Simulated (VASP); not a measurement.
BN, 18 atoms in the cell. The cell holds a slab with vacuum, 18 atoms: a = 2.563 Å, b = 3.624 Å, c = 24.250 Å, α = 90.00°, β = 90.00°, γ = 90.00°. 

| Property | Result |
| --- | --- |
| Program | VASP 6.6.1 |
| Task | single point |
| Functional | PBE |
| Potentials or basis | VASP PAW PBE potentials, release 64 (B, N) |
| Cutoff | 520 eV |
| k mesh | 10 × 8 × 1 |
| Occupations | gaussian, width 0.03 eV |
| Spin | no spin polarisation |
| Dipole correction | yes |
| Further INCAR settings | ALGO = Normal; EDIFF = 1e-06; NBANDS = 51; NELMDL = -8 |

Potentials or basis: VASP PAW PBE potentials, release 64 (B, N).

Launch:

```sh
$ cat potpaw_PBE.64/B/POTCAR potpaw_PBE.64/N/POTCAR > POTCAR
$ mpirun -np 1 vasp_std > vasp.out
```

Hardware: 1 thread of Oxide Virtual Turin-like Processor (shared host).

Problem. How long does it take, and how much memory?

Solution. It took 20 min on 1 thread of Oxide Virtual Turin-like Processor (shared host), peak memory 0.4 GiB. Counts: scf iterations 26, k points 30.
